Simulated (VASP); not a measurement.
# AlRu (P4/mmm) in VASP: notebook, part 2 of 2

VASP 6.6.1. The steps go on from the part before.

### Step 4. Single point, PBEsol (strain +0.000 along x and y, +0.050 along z)

INCAR

```
PREC = Accurate ; ENCUT = 520
EDIFF = 1E-7 ; ISMEAR = 0
SIGMA = 0.15 ; LREAL = False
LASPH = True ; NELM = 80
ALGO = Fast ; ISIF = 2
LWAVE = False ; LCHARG = False
GGA = PS ; NBANDS = 16
```

KPOINTS

```
regular mesh
0
Gamma
  16 16 16
```

POSCAR

```
AlRu
1.0
    2.9916000000      0.0000000000      0.0000000000
    0.0000000000      2.9916000000      0.0000000000
    0.0000000000      0.0000000000      3.1411800000
Al Ru
1 1
Direct
    0.0000000000      0.0000000000      0.0000000000
    0.5000000000      0.5000000000      0.5000000000
```

Potentials or basis: VASP PAW PBE potentials, release 64 (Al, Ru_pv).

Started as:

```console
> cat potpaw_PBE.64/Al/POTCAR potpaw_PBE.64/Ru_pv/POTCAR > POTCAR
> mpirun -np 1 vasp_std > vasp.out
```

OUTCAR:

```text
PREC = Accurate
   ENCUT = 520
   EDIFF = 1E-7
   ISMEAR = 0
   LREAL = False
   LASPH = True
   NELM = 80
   ISIF = 2
   GGA = PS

 ion  position               nearest neighbor table
   1  0.000  0.000  0.000-   2 2.63   2 2.63   2 2.63   2 2.63   2 2.63   2 2.63   2 2.63   2 2.63

   2  0.500  0.500  0.500-   1 2.63   1 2.63   1 2.63   1 2.63   1 2.63   1 2.63   1 2.63   1 2.63

  LATTYP: Found a simple tetragonal cell.
 ALAT       =     2.9916000000
 C/A-ratio  =     1.0500000000

  Lattice vectors:

 A1 = (   2.9916000000,   0.0000000000,   0.0000000000)
 A2 = (   0.0000000000,   2.9916000000,   0.0000000000)
 A3 = (   0.0000000000,   0.0000000000,   3.1411800000)

Analysis of symmetry for initial positions (statically):
=====================================================================
 Subroutine PRICEL returns:
 Original cell was already a primitive cell.

 Routine SETGRP: Setting up the symmetry group for a
 simple tetragonal supercell.

 Subroutine GETGRP returns: Found 16 space group operations
 (whereof 16 operations were pure point group operations)
 out of a pool of 16 trial point group operations.
[... 159 lines left out ...]
  ext. energy  EPLUGINS =         0.00000000
  ---------------------------------------------------
  free energy    TOTEN  =       -15.43812565 eV

  energy without entropy =      -15.41805492  energy(sigma->0) =      -15.42809028

 E-fermi :   9.9534     XC(G=0): -12.4375

 val. band max:        9.9525535627   @ k =   0.0000   0.0000   0.0625
 cond. band min:       9.9596466388   @ k =   0.1250   0.0625   0.1875
 fundamental gap:      0.0070930761
 Fermi energy:         9.9533941165

 k-point     1 :       0.0000    0.0000    0.0000
  band No.  band energies     occupation
      1     -31.8003      2.00000
      2     -31.7519      2.00000
      3     -31.7519      2.00000
      4       0.5227      2.00000
      5       6.5713      2.00000
      6       6.5983      2.00000
[... 433 lines left out ...]
      3     -31.7636      2.00000
      4       4.6537      2.00000
      5       4.6739      2.00000
      6       7.5664      2.00000
[... 8 lines left out ...]
     15      21.3128      0.00000
     16      21.9419      0.00000

 [... further k-points ...]
[... 5 lines left out ...]
  --------------------------------------------------------------------------------------
  -------------------------------------------------------------------------------------
  Total       -1.6963719     -1.6963719     -2.9006944      0.0000000      0.0000000     -0.0000000
  in kB      -96.6789151    -96.6789151   -165.3151594      0.0000000      0.0000000     -0.0000000
  external PRESSURE =    -119.5576632 kB  Pullay stress =       0.0000000 kB

 VOLUME and BASIS-vectors are now :
 -----------------------------------------------------------------------------
  energy-cutoff  :      520.00
  volume of cell :       28.11
      direct lattice vectors                 reciprocal lattice vectors
     2.991600000  0.000000000  0.000000000     0.334269287  0.000000000  0.000000000
     0.000000000  2.991600000  0.000000000     0.000000000  0.334269287  0.000000000
     0.000000000  0.000000000  3.141180000     0.000000000  0.000000000  0.318351702

 POSITION                                       TOTAL-FORCE (eV/Angst)
 -----------------------------------------------------------------------------------
      0.00000      0.00000      0.00000         0.000000      0.000000      0.000000
      1.49580      1.49580      1.57059         0.000000      0.000000      0.000000
 -----------------------------------------------------------------------------------
    total drift:                                0.000000     -0.000000     -0.000000

  FREE ENERGIE OF THE ION-ELECTRON SYSTEM (eV)
  ---------------------------------------------------
  free  energy   TOTEN  =       -15.4381256467 eV

  energy  without entropy=      -15.4180549219  energy(sigma->0) =      -15.42809028
```

stdout:

```text
POSCAR found type information on POSCAR AlRu
 POSCAR found :  2 types and       2 ions
 scaLAPACK will be used
 -----------------------------------------------------------------------------
|                                                                             |
|                                                                             |
|     You enforced a specific xc type in the INCAR file but a different       |
|     I HOPE YOU KNOW WHAT YOU ARE DOING!                                     |
|                                                                             |
 -----------------------------------------------------------------------------

 LDA part: xc-table for (Slater+PW92), standard interpolation
 POSCAR, INCAR and KPOINTS ok, starting setup
 FFT: planning ... GRIDC
 FFT: planning ... GRID_SOFT
 FFT: planning ... GRID
 WAVECAR not read
 entering main loop
WARNING in EDDRMM: call to ZHEGV failed, returncode =   6  3     15
WARNING in EDDRMM: call to ZHEGV failed, returncode =   6  3     15
```

It took 1.8 min on 1 thread of Intel Xeon 6975P-C (Granite Rapids), shared host; peak memory 0.28 GiB.

Results:

```yaml
Free_energy: -15.4381 eV
Pressure: -12.0 GPa
Band_gap_on_the_k_mesh: zero (an odd number of electrons rules out a gap without spin polarisation)
```

Stress tensor (GPa, compression positive):
```
 -9.67   0.00   0.00
  0.00  -9.67   0.00
  0.00   0.00 -16.53
```

Caveat: the cell differs from its parent crystal (strain +0.000 along x and y, +0.050 along z); the stress differs along the axes, from -17 to -10 GPa; the PAW data sets were made with another functional, which shifts forces and pressure a little.

### Step 5. Single point, PBEsol (strain +0.025 along x and y, +0.000 along z)

INCAR

```
ALGO     = Fast           # electronic algorithm
EDIFF    = 1E-6           # SCF threshold, eV
ENCUT    = 520            # plane-wave cutoff, eV
GGA      = PS             # functional
ISIF     = 2              # what is computed and relaxed
ISMEAR   = 0              # smearing method
LASPH    = T              # aspherical terms in the spheres
LCHARG   = T              # write CHGCAR
LELF     = T              # ELF
LREAL    = F              # projectors in reciprocal space
LVHAR    = T            
LWAVE    = F              # write WAVECAR
NBANDS   = 16             # bands
NELM     = 100            # most SCF steps
PREC     = Accurate       # precision mode
SIGMA    = 0.15           # smearing width, eV
```

KPOINTS

```
k-points
0
Gamma
  16 16 16
```

POSCAR

```
AlRu
1.0
    3.0663900000      0.0000000000      0.0000000000
    0.0000000000      3.0663900000      0.0000000000
    0.0000000000      0.0000000000      2.9916000000
Al Ru
1 1
Direct
    0.0000000000      0.0000000000      0.0000000000
    0.5000000000      0.5000000000      0.5000000000
```

Started as:

```console
> cat potpaw_PBE.64/Al/POTCAR potpaw_PBE.64/Ru_pv/POTCAR > POTCAR
> mpirun -np 1 vasp_std > vasp.out
```

It took 86 s on 1 thread of Intel Xeon 6975P-C (Granite Rapids), shared host; peak memory 0.28 GiB.

It converged, with:

* Free energy: -15.4514 eV
* Pressure: -12.3 GPa
* Band gap on the k mesh: zero (an odd number of electrons rules out a gap without spin polarisation)

Stress tensor (GPa, compression positive):
```
-13.51   0.00   0.00
  0.00 -13.51   0.00
  0.00   0.00  -9.80
```

Levels at points of the mesh, in eV from the Fermi level:
```tsv
k point	band 6	band 7	band 8	band 9	band 10	band 11	band 12	band 13
(0.00, 0.00, 0.00)	-3.35	0.06	0.21	0.21	5.57	5.57	6.31	10.61
(0.50, 0.00, 0.00)	-2.64	-1.60	-1.33	0.43	1.95	7.45	10.50	11.15
(0.50, 0.50, 0.00)	-1.44	-1.44	-0.95	-0.95	1.29	4.72	5.67	10.56
(0.00, 0.00, 0.50)	-2.55	-1.61	-1.61	0.33	2.35	7.44	10.52	10.52
(0.50, 0.00, 0.50)	-1.39	-1.22	-1.20	-1.12	1.43	5.06	5.81	10.02
(0.50, 0.50, 0.50)	-4.35	1.39	1.56	2.29	3.92	3.92	4.06	7.88
```

Caveat: the cell differs from its parent crystal (strain +0.025 along x and y, +0.000 along z); the cell stands under tension; the PAW data sets were made with another functional, which shifts forces and pressure a little.

### Step 6. Single point, PBEsol (strain +0.050 along x and y, -0.025 along z)

INCAR

```
SYSTEM = AlRu
PREC     = Accurate       ! precision mode
ENCUT    = 520            ! plane-wave cutoff, eV
EDIFF    = 1E-6           ! SCF threshold, eV
ISMEAR   = 0              ! smearing method
SIGMA    = 0.15           ! smearing width, eV
LREAL    = .FALSE.        ! projectors in reciprocal space
LASPH    = .TRUE.         ! aspherical terms in the spheres
NELM     = 100            ! most SCF steps
ALGO     = Fast           ! electronic algorithm
ISIF     = 2              ! what is computed and relaxed
LWAVE    = .FALSE.        ! write WAVECAR
LCHARG   = .FALSE.        ! write CHGCAR
GGA      = PS             ! functional
NBANDS   = 16             ! bands
```

KPOINTS

```
regular mesh
0
G
  16 16 16
  0 0 0
```

POSCAR

```
AlRu
1.0
    3.1411800000      0.0000000000      0.0000000000
    0.0000000000      3.1411800000      0.0000000000
    0.0000000000      0.0000000000      2.9168100000
Al Ru
1 1
Direct
    0.0000000000      0.0000000000      0.0000000000
    0.5000000000      0.5000000000      0.5000000000
```

Potentials or basis: VASP PAW PBE potentials, release 64 (Al, Ru_pv).

Started as:

```console
> cat potpaw_PBE.64/Al/POTCAR potpaw_PBE.64/Ru_pv/POTCAR > POTCAR
> mpirun -np 1 vasp_std > vasp.out
```

OUTCAR:

```text
SYSTEM = AlRu
   PREC = Accurate
   ENCUT = 520
   EDIFF = 1E-6
   ISMEAR = 0
   LREAL = .FALSE.
   LASPH = .TRUE.
   NELM = 100
   ISIF = 2
   GGA = PS

 ion  position               nearest neighbor table
   1  0.000  0.000  0.000-   2 2.66   2 2.66   2 2.66   2 2.66   2 2.66   2 2.66   2 2.66   2 2.66

   2  0.500  0.500  0.500-   1 2.66   1 2.66   1 2.66   1 2.66   1 2.66   1 2.66   1 2.66   1 2.66

  LATTYP: Found a simple tetragonal cell.
 ALAT       =     3.1411800000
 C/A-ratio  =     0.9285714286

  Lattice vectors:

 A1 = (   3.1411800000,   0.0000000000,   0.0000000000)
 A2 = (   0.0000000000,   3.1411800000,   0.0000000000)
 A3 = (   0.0000000000,   0.0000000000,   2.9168100000)

Analysis of symmetry for initial positions (statically):
=====================================================================
 Subroutine PRICEL returns:
 Original cell was already a primitive cell.

 Routine SETGRP: Setting up the symmetry group for a
 simple tetragonal supercell.

 Subroutine GETGRP returns: Found 16 space group operations
 (whereof 16 operations were pure point group operations)
 out of a pool of 16 trial point group operations.

The static configuration has the point symmetry D_4h.

Analysis of symmetry for dynamics (positions and initial velocities):
=====================================================================
 Subroutine PRICEL returns:
 Original cell was already a primitive cell.

 Routine SETGRP: Setting up the symmetry group for a
 simple tetragonal supercell.

 Subroutine GETGRP returns: Found 16 space group operations
 (whereof 16 operations were pure point group operations)
 out of a pool of 16 trial point group operations.

The dynamic configuration has the point symmetry D_4h.

 Subroutine INISYM returns: Found 16 space group operations
 (whereof 16 operations are pure point group operations),
 and found     1 'primitive' translations

----------------------------------------------------------------------------------------

                                     Primitive cell

[... 107 lines left out ...]
   IALGO  =     68    algorithm
   IMIX   =      4    mixing-type and parameters
     AMIX     =   0.40;   BMIX     =  1.00
     AMIX_MAG =   1.60;   BMIX_MAG =  1.00
  volume/ion in A,a.u.               =      14.39        97.11
  Fermi-wavevector in a.u.,A,eV,Ry     =   1.373599  2.595725 25.671111  1.886773
  Thomas-Fermi vector in A             =   2.499101
   LORBIT       =      0    0 simple, 1 ext, 2 COOP (PROOUT), +10 PAW based schemes
   GGA     = PS    functional components
   LHFCALC =     F    Hartree Fock is set to
   AEXX    =    0.0000 exact exchange contribution
   IVDW    =     0    specifies the selected vdW correction
   LEPSILON=     F    determine dielectric tensor
   LRPA    =     F    only Hartree local field effects (RPA)
 non-spin polarized calculation
 RMM-DIIS sequential band-by-band and
 Gauss-broadening in eV      SIGMA  =   0.15
  energy-cutoff  :      520.00
  volume of cell :       28.78
 maximum number of plane-waves:       800
 NGX is ok and might be reduce to    24

 number of electron      16.9999993 magnetization

 Free energy of the ion-electron system (eV)
  ---------------------------------------------------
  ext. energy  EPLUGINS =         0.00000000
  ---------------------------------------------------
  free energy    TOTEN  =       -15.35230791 eV

  energy without entropy =      -15.33250995  energy(sigma->0) =      -15.34240893

 E-fermi :   9.6653     XC(G=0): -12.3187

 val. band max:        9.6631016091   @ k =   0.0625   0.0000   0.3125
 cond. band min:       9.6659706409   @ k =   0.0000   0.0000   0.2500
 fundamental gap:      0.0028690318
 Fermi energy:         9.6653245641

 k-point     1 :       0.0000    0.0000    0.0000
  band No.  band energies     occupation
      1     -32.0978      2.00000
      2     -32.0978      2.00000
      3     -32.0176      2.00000
      4       0.3416      2.00000
      5       6.3771      2.00000
      6       6.3816      2.00000
[... 433 lines left out ...]
      3     -32.0067      2.00000
      4       3.9835      2.00000
      5       4.3393      2.00000
      6       7.1037      2.00000
[... 8 lines left out ...]
     15      22.1558      0.00000
     16      23.4748      0.00000

 [... further k-points ...]
[... 5 lines left out ...]
  --------------------------------------------------------------------------------------
  -------------------------------------------------------------------------------------
  Total       -3.4128069     -3.4128069     -1.4177822      0.0000000     -0.0000000      0.0000000
  in kB     -189.9890233   -189.9890233    -78.9271305      0.0000000     -0.0000000      0.0000000
  external PRESSURE =    -152.9683924 kB  Pullay stress =       0.0000000 kB

 VOLUME and BASIS-vectors are now :
 -----------------------------------------------------------------------------
  energy-cutoff  :      520.00
  volume of cell :       28.78
      direct lattice vectors                 reciprocal lattice vectors
     3.141180000  0.000000000  0.000000000     0.318351702  0.000000000  0.000000000
     0.000000000  3.141180000  0.000000000     0.000000000  0.318351702  0.000000000
     0.000000000  0.000000000  2.916810000     0.000000000  0.000000000  0.342840295

 POSITION                                       TOTAL-FORCE (eV/Angst)
 -----------------------------------------------------------------------------------
      0.00000      0.00000      0.00000         0.000000      0.000000      0.000000
      1.57059      1.57059      1.45840         0.000000      0.000000      0.000000
 -----------------------------------------------------------------------------------
    total drift:                                0.000000     -0.000000     -0.000000

  FREE ENERGIE OF THE ION-ELECTRON SYSTEM (eV)
  ---------------------------------------------------
  free  energy   TOTEN  =       -15.3523079071 eV

  energy  without entropy=      -15.3325099462  energy(sigma->0) =      -15.34240893
```

OSZICAR:

```text
N       E                     dE             d eps       ncg     rms          rms(c)
DAV:   1     0.114606942677E+03    0.11461E+03   -0.91294E+03 13176   0.979E+02
DAV:   2    -0.142328954603E+02   -0.12884E+03   -0.12243E+03 15208   0.289E+02
DAV:   3    -0.161065938361E+02   -0.18737E+01   -0.18675E+01 15976   0.365E+01
DAV:   4    -0.161210754130E+02   -0.14482E-01   -0.14461E-01 17048   0.333E+00
DAV:   5    -0.161213036307E+02   -0.22822E-03   -0.22769E-03 15680   0.392E-01    0.114E+01
RMM:   6    -0.154818050913E+02    0.63950E+00   -0.24128E+00 13350   0.120E+01    0.235E+00
RMM:   7    -0.153723342725E+02    0.10947E+00   -0.17594E-01 13660   0.333E+00    0.172E+00
RMM:   8    -0.153527600750E+02    0.19574E-01   -0.20896E-02 14046   0.100E+00    0.208E-01
RMM:   9    -0.153523290711E+02    0.43100E-03   -0.15269E-03 14606   0.300E-01    0.119E-01
RMM:  10    -0.153523067177E+02    0.22353E-04   -0.17309E-04 15745   0.116E-01    0.282E-02
RMM:  11    -0.153523084091E+02   -0.16915E-05   -0.37531E-05 15615   0.470E-02    0.171E-02
RMM:  12    -0.153523079071E+02    0.50205E-06   -0.97153E-06 14929   0.248E-02
   1 F= -.15352308E+02 E0= -.15342409E+02  d E =-.197980E-01
```

stdout:

```text
POSCAR found type information on POSCAR AlRu
 POSCAR found :  2 types and       2 ions
 scaLAPACK will be used
 -----------------------------------------------------------------------------
|                                                                             |
|                                                                             |
|     You enforced a specific xc type in the INCAR file but a different       |
|     I HOPE YOU KNOW WHAT YOU ARE DOING!                                     |
|                                                                             |
 -----------------------------------------------------------------------------

 LDA part: xc-table for (Slater+PW92), standard interpolation
 POSCAR, INCAR and KPOINTS ok, starting setup
 FFT: planning ... GRIDC
 FFT: planning ... GRID_SOFT
 FFT: planning ... GRID
 WAVECAR not read
 entering main loop
```

Wall time 78 s (1 thread of Intel Xeon 6975P-C (Granite Rapids), shared host); peak memory 0.29 GiB.

Results:

```
Free energy            : -15.3523 eV
Pressure               : -15.3 GPa
Band gap on the k mesh : zero (an odd number of electrons rules out a gap without spin polarisation)
```

Caveat: the cell differs from its parent crystal (strain +0.050 along x and y, -0.025 along z); the stress differs along the axes, from -19 to -8 GPa; the PAW data sets were made with another functional, which shifts forces and pressure a little.

### Step 7. The runs side by side

```csv
cell,further INCAR settings,gap on the mesh (eV),pressure (GPa)
"a = 2.992, b = 2.992, c = 3.066 Å, 2 atoms",ALGO = Fast; EDIFF = 1e-06; NBANDS = 16,none,-8.0
"a = 3.066, b = 3.066, c = 2.917 Å, 2 atoms",ALGO = Fast; EDIFF = 1e-06; NBANDS = 16,none,-7.7
"a = 2.992, b = 2.992, c = 3.141 Å, 2 atoms",ALGO = Fast; EDIFF = 1e-07; NBANDS = 16,none,-12.0
"a = 3.066, b = 3.066, c = 2.992 Å, 2 atoms",ALGO = Fast; EDIFF = 1e-06; NBANDS = 16,none,-12.3
"a = 3.141, b = 3.141, c = 2.917 Å, 2 atoms",ALGO = Fast; EDIFF = 1e-06; NBANDS = 16,none,-15.3
```

Alike in all rows: task single point; level PBEsol; potentials or basis VASP PAW PBE potentials, release 64 (Al, Ru_pv); no spin polarisation; k mesh 16 × 16 × 16; cutoff (eV) 520; smearing gaussian 0.15 eV.

Caveats: the PAW data sets were made with another functional, which shifts forces and pressure a little; the cell stands under tension (at least some runs); the stress differs along the axes, from -10 to -2 GPa (at least some runs); the stress differs along the axes, from -17 to -10 GPa (at least some runs); the stress differs along the axes, from -19 to -8 GPa (at least some runs).

Absolute energies hang on the potentials; compare differences alone.
